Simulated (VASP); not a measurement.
# AlC3 (Pmm2) in VASP: a series of runs

The runs below take AlC3 through single point, with PBEsol.

Program: VASP 6.6.1. These are calculated values, not measurements. Logs are shortened: lines on timing, memory, paths and dates and some standing lists are left out, and cuts for length are marked.

**1. The cell of the first run**

It takes space group Pmm2 (No. 25, orthorhombic). Conventional cell: a = 3.208 Å, b = 3.208 Å, c = 3.208 Å, α = 90.00°, β = 90.00°, γ = 90.00°. Within 2.9 Å of Al (site symmetry mm2) lie 12 C at 2.20 to 2.34 Å. C (site symmetry mm2) has 8 C at 2.20 to 2.34 Å and 4 Al at 2.27 Å within 2.9 Å. C (site symmetry mm2) has 4 Al at 2.20 to 2.34 Å and 8 C at 2.20 to 2.34 Å within 2.9 Å. C (site symmetry mm2) has 4 Al at 2.27 Å and 8 C at 2.27 Å within 3.0 Å.

**2. Single point, PBEsol**

INCAR reads:

```
PREC     = Accurate       # precision mode
ENCUT    = 600            # plane-wave cutoff, eV
EDIFF    = 1E-6           # SCF threshold, eV
ISMEAR   = -1             # smearing method
SIGMA    = 0.1            # smearing width, eV
LREAL    = False          # projectors in reciprocal space
LASPH    = True           # aspherical terms in the spheres
NELM     = 120            # most SCF steps
ALGO     = Normal         # electronic algorithm
ISIF     = 2              # what is computed and relaxed
LWAVE    = False          # write WAVECAR
LCHARG   = False          # write CHGCAR
GGA      = PS             # functional
NBANDS   = 16             # bands
GGA_COMPAT= False
```

KPOINTS reads:

```
regular mesh
0
Gamma
  7 7 7
```

POSCAR reads:

```
AlC3
1.0
    3.2079300000      0.0000000000      0.0000000000
    0.0000000000      3.2079300000      0.0000000000
    0.0000000000      0.0000000000      3.2079300000
Al C
1 3
Direct
    0.0000000000      0.0000000000      0.0000000000
    0.0000000000      0.5000000000      0.5000000000
    0.4688272500      0.0000000000      0.5000000000
    0.5000000000      0.5000000000      0.0000000000
```

Potentials or basis: VASP PAW PBE potentials, release 64 (Al, C).

Launch:

```bash
> cat potpaw_PBE.64/Al/POTCAR potpaw_PBE.64/C/POTCAR > POTCAR
> mpirun -np 1 vasp_std > vasp.out
```

OUTCAR:

```text
PREC = Accurate
   ENCUT = 600
   EDIFF = 1E-6
   ISMEAR = -1
   LREAL = False
   LASPH = True
   NELM = 120
   ISIF = 2
   GGA = PS

 ion  position               nearest neighbor table
   1  0.000  0.000  0.000-   3 2.20   3 2.20   4 2.27   2 2.27   2 2.27   2 2.27   4 2.27   2 2.27
                             4 2.27   4 2.27   3 2.34   3 2.34
   2  0.000  0.500  0.500-   1 2.27   1 2.27   1 2.27   1 2.27
   3  0.469  0.000  0.500-   1 2.20   1 2.20   1 2.34   1 2.34
   4  0.500  0.500  0.000-   1 2.27   1 2.27   1 2.27   1 2.27

  LATTYP: Found a simple cubic cell.
 ALAT       =     3.2079300000

  Lattice vectors:

 A1 = (   3.2079300000,   0.0000000000,   0.0000000000)
 A2 = (   0.0000000000,   3.2079300000,   0.0000000000)
 A3 = (   0.0000000000,   0.0000000000,   3.2079300000)

Analysis of symmetry for initial positions (statically):
=====================================================================
 Subroutine PRICEL returns:
 Original cell was already a primitive cell.

 Routine SETGRP: Setting up the symmetry group for a
 simple cubic supercell.

 Subroutine GETGRP returns: Found  4 space group operations
 (whereof  4 operations were pure point group operations)
 out of a pool of 48 trial point group operations.

The static configuration has the point symmetry C_2v.

Analysis of symmetry for dynamics (positions and initial velocities):
=====================================================================
 Subroutine PRICEL returns:
 Original cell was already a primitive cell.

 Routine SETGRP: Setting up the symmetry group for a
 simple cubic supercell.

 Subroutine GETGRP returns: Found  4 space group operations
 (whereof  4 operations were pure point group operations)
 out of a pool of 48 trial point group operations.

The dynamic configuration has the point symmetry C_2v.

 Subroutine INISYM returns: Found  4 space group operations
 (whereof  4 operations are pure point group operations),
 and found     1 'primitive' translations

----------------------------------------------------------------------------------------

                                     Primitive cell

  volume of cell :      33.0122

  direct lattice vectors                    reciprocal lattice vectors
     3.207930000  0.000000000  0.000000000     0.311727500  0.000000000  0.000000000
     0.000000000  3.207930000  0.000000000     0.000000000  0.311727500  0.000000000
[... 90 lines left out ...]
   LREAL  =      F    real-space projection
   EDIFFG = 0.1E-04   stopping-criterion for IOM
   NSW    =      0    number of steps for IOM
   IBRION =     -1    ionic relax: 0-MD 1-quasi-New 2-CG
   NFREE  =      0    steps in history (QN), initial steepest desc. (CG)
   ISIF   =      2    stress and relaxation
   ISYM   =      2    0-nonsym 1-usesym 2-fastsym
   POTIM  = 0.5000    time-step for ionic-motion
   TEBEG  =    0.0;   TEEND  =   0.0 temperature during run
   PSTRESS=    0.0 pullay stress
   NELECT =      15.0000    total number of electrons
   NUPDOWN=      -1.0000    fix difference up-down
   EMIN   =  10.00;   EMAX   =-10.00  energy-range for DOS
   EFERMI =   0.00;   METHOD = LEGACY
   ISMEAR =    -1;   SIGMA  =   0.10  broadening in eV -4-tet -1-fermi 0-gaus
   EFERMI_NEDOS =   21; number of points for ismear=-14 and -15
   IALGO  =     38    algorithm
   IMIX   =      4    mixing-type and parameters
     AMIX     =   0.40;   BMIX     =  1.00
     AMIX_MAG =   1.60;   BMIX_MAG =  1.00
  volume/ion in A,a.u.               =       8.25        55.69
  Fermi-wavevector in a.u.,A,eV,Ry     =   1.258579  2.378369 21.551904  1.584020
  Thomas-Fermi vector in A             =   2.392181
   LORBIT       =      0    0 simple, 1 ext, 2 COOP (PROOUT), +10 PAW based schemes
   GGA     = PS    functional components
   LHFCALC =     F    Hartree Fock is set to
   AEXX    =    0.0000 exact exchange contribution
   IVDW    =     0    specifies the selected vdW correction
   LEPSILON=     F    determine dielectric tensor
   LRPA    =     F    only Hartree local field effects (RPA)
 non-spin polarized calculation
  energy-cutoff  :      600.00
  volume of cell :       33.01
 maximum number of plane-waves:      1141
 NGX is ok and might be reduce to    28

 number of electron      15.0000000 magnetization

 Free energy of the ion-electron system (eV)
  ---------------------------------------------------
  ext. energy  EPLUGINS =         0.00000000
  ---------------------------------------------------
  free energy    TOTEN  =       -22.53776016 eV

  energy without entropy =      -22.49474821  energy(sigma->0) =      -22.51625418

 E-fermi :   9.0739     XC(G=0): -12.3737

 val. band max:        9.0703046616   @ k =   0.4286   0.4286   0.0000
 cond. band min:       9.1406158730   @ k =  -0.4286   0.1429   0.2857
 fundamental gap:      0.0703112114
 Fermi energy:         9.0738612184

 k-point     1 :       0.0000    0.0000    0.0000
  band No.  band energies     occupation
      1      -8.3229      2.00000
      2       2.4075      2.00000
      3       2.6367      2.00000
      4       3.1781      2.00000
      5       3.1875      2.00000
      6       3.4265      2.00000
[... 433 lines left out ...]
      3       2.1167      2.00000
      4       4.7954      2.00000
      5       5.2383      2.00000
      6       6.0290      2.00000
[... 8 lines left out ...]
     15      18.8617      0.00000
     16      20.4153      0.00000

 [... further k-points ...]

------------------------ aborting loop because EDIFF is reached ----------------------------------------

  FORCE on cell =-STRESS in cart. coord.  units (eV):
  Direction    XX          YY          ZZ          XY          YZ          ZX
  --------------------------------------------------------------------------------------
  -------------------------------------------------------------------------------------
  Total       -1.1806621     -1.0759226     -0.7169680      0.0000000      0.0000000      0.0000000
  in kB      -57.3009165    -52.2176061    -34.7965112      0.0000000      0.0000000      0.0000000
  external PRESSURE =     -48.1050113 kB  Pullay stress =       0.0000000 kB

 VOLUME and BASIS-vectors are now :
 -----------------------------------------------------------------------------
  energy-cutoff  :      600.00
  volume of cell :       33.01
      direct lattice vectors                 reciprocal lattice vectors
     3.207930000  0.000000000  0.000000000     0.311727500  0.000000000  0.000000000
     0.000000000  3.207930000  0.000000000     0.000000000  0.311727500  0.000000000
     0.000000000  0.000000000  3.207930000     0.000000000  0.000000000  0.311727500

 POSITION                                       TOTAL-FORCE (eV/Angst)
 -----------------------------------------------------------------------------------
      0.00000      0.00000      0.00000        -0.422314      0.000000      0.000000
      0.00000      1.60397      1.60397         0.355116      0.000000      0.000000
      1.50397      0.00000      1.60397        -0.106678      0.000000      0.000000
      1.60397      1.60397      0.00000         0.173877      0.000000      0.000000
 -----------------------------------------------------------------------------------
    total drift:                                0.000082      0.000000     -0.000000

  FREE ENERGIE OF THE ION-ELECTRON SYSTEM (eV)
  ---------------------------------------------------
  free  energy   TOTEN  =       -22.5377601583 eV

  energy  without entropy=      -22.4947482077  energy(sigma->0) =      -22.51625418
```

OSZICAR:

```text
N       E                     dE             d eps       ncg     rms          rms(c)
DAV:   1     0.246521022284E+02    0.24652E+02   -0.69262E+03  2056   0.895E+02
DAV:   2    -0.211318984097E+02   -0.45784E+02   -0.40672E+02  2832   0.154E+02
DAV:   3    -0.228286470040E+02   -0.16967E+01   -0.16822E+01  2416   0.262E+01
DAV:   4    -0.228376630529E+02   -0.90160E-02   -0.90145E-02  2592   0.231E+00
DAV:   5    -0.228377439155E+02   -0.80863E-04   -0.80861E-04  2512   0.218E-01    0.367E+00
DAV:   6    -0.226097767443E+02    0.22797E+00   -0.13001E-01  2184   0.208E+00    0.198E+00
DAV:   7    -0.225422084504E+02    0.67568E-01   -0.66360E-02  2560   0.151E+00    0.530E-01
DAV:   8    -0.225383031457E+02    0.39053E-02   -0.39854E-03  2536   0.448E-01    0.162E-01
DAV:   9    -0.225378026004E+02    0.50055E-03   -0.71169E-04  2488   0.189E-01    0.537E-02
DAV:  10    -0.225377647153E+02    0.37885E-04   -0.21411E-04  2280   0.880E-02    0.195E-02
DAV:  11    -0.225377600179E+02    0.46974E-05   -0.79483E-06  2352   0.188E-02    0.898E-03
DAV:  12    -0.225377601583E+02   -0.14042E-06   -0.18574E-06  2056   0.844E-03
   1 F= -.22537760E+02 E0= -.22516254E+02  d E =-.430120E-01
```

stdout:

```text
POSCAR found type information on POSCAR AlC
 POSCAR found :  2 types and       4 ions
 scaLAPACK will be used
 -----------------------------------------------------------------------------
|                                                                             |
|                                                                             |
|     You enforced a specific xc type in the INCAR file but a different       |
|     I HOPE YOU KNOW WHAT YOU ARE DOING!                                     |
|                                                                             |
 -----------------------------------------------------------------------------

 LDA part: xc-table for (Slater+PW92), standard interpolation
 POSCAR, INCAR and KPOINTS ok, starting setup
 FFT: planning ... GRIDC
 FFT: planning ... GRID_SOFT
 FFT: planning ... GRID
 WAVECAR not read
 entering main loop
```

Wall time 33 s (1 thread of Intel Xeon 8481C, shared host); peak memory 0.17 GiB.

Results:

```yaml
Free_energy: -22.5378 eV
Pressure: -4.8 GPa
Largest_force: 0.422 eV/Å
Band_gap_on_the_k_mesh: zero (an odd number of electrons rules out a gap without spin polarisation)
```

Forces on the atoms (eV/Å):
```
Al  -0.422  0.000  0.000
C    0.355  0.000  0.000
C   -0.107  0.000  0.000
C    0.174  0.000  0.000
```

Stress tensor (GPa, compression positive):
```
-5.73  0.00  0.00
 0.00 -5.22  0.00
 0.00  0.00 -3.48
```

Levels at points of the mesh, in eV from the Fermi level:
| k point | band 5 | band 6 | band 7 | band 8 | band 9 | band 10 | band 11 | band 12 |
| --- | --- | --- | --- | --- | --- | --- | --- | --- |
| (0.00, 0.00, 0.00) | -5.89 | -5.65 | 1.31 | 1.48 | 1.50 | 2.17 | 4.40 | 4.45 |

Caveat: the cell stands under tension; the PAW data sets were made with another functional, which shifts forces and pressure a little; an odd number of electrons without spin polarisation forces a metal; a magnetic or distorted state may lie lower.

**3. Single point, PBEsol**

INCAR reads:

```
SYSTEM = AlC3
ALGO = Normal
EDIFF = 1E-6
ENCUT = 600
GGA = PS
GGA_COMPAT = .FALSE.
ISIF = 2
ISMEAR = -1
LASPH = .TRUE.
LCHARG = .FALSE.
LREAL = .FALSE.
LWAVE = .FALSE.
NBANDS = 16
NELM = 120
PREC = Accurate
SIGMA = 0.1
```

KPOINTS reads:

```
k-points
0
G
  7 7 7
  0 0 0
```

POSCAR, as its differences from that of step 2:

```diff
@@ -10,3 +10,3 @@
     0.0000000000      0.5000000000      0.5000000000
-    0.4688272500      0.0000000000      0.5000000000
+    0.4844136250      0.0000000000      0.5000000000
     0.5000000000      0.5000000000      0.0000000000
```

Potentials or basis: VASP PAW PBE potentials, release 64 (Al, C).

Launch:

```bash
> cat potpaw_PBE.64/Al/POTCAR potpaw_PBE.64/C/POTCAR > POTCAR
> mpirun -np 1 vasp_std > vasp.out
```

It took 34 s on 1 thread of Intel Xeon 8481C, shared host; peak memory 0.17 GiB.

It converged, with:

```yaml
Free_energy: -22.5339 eV
Pressure: -5.1 GPa
Largest_force: 0.212 eV/Å
Band_gap_on_the_k_mesh: zero (an odd number of electrons rules out a gap without spin polarisation)
```

Forces in eV/Å, atoms in the order of the input:
```
Al  -0.212  0.000  0.000
C    0.178  0.000  0.000
C   -0.047  0.000  0.000
C    0.081  0.000  0.000
```

Stress tensor (GPa, compression positive):
```
-5.38  0.00  0.00
 0.00 -5.25  0.00
 0.00  0.00 -4.81
```

Levels at points of the mesh, in eV from the Fermi level:
```
           k point  band 6  band 7  band 8  band 9  band 10  band 11
(0.00, 0.00, 0.00)   -5.80    1.45    1.51    1.51     2.06     4.44
```

Caveat: the cell stands under tension; the PAW data sets were made with another functional, which shifts forces and pressure a little; an odd number of electrons without spin polarisation forces a metal; a magnetic or distorted state may lie lower.

(Continued in part 2 of 2.)

The gap in the log of VASP goes by the Fermi energy; the results here count the filled bands.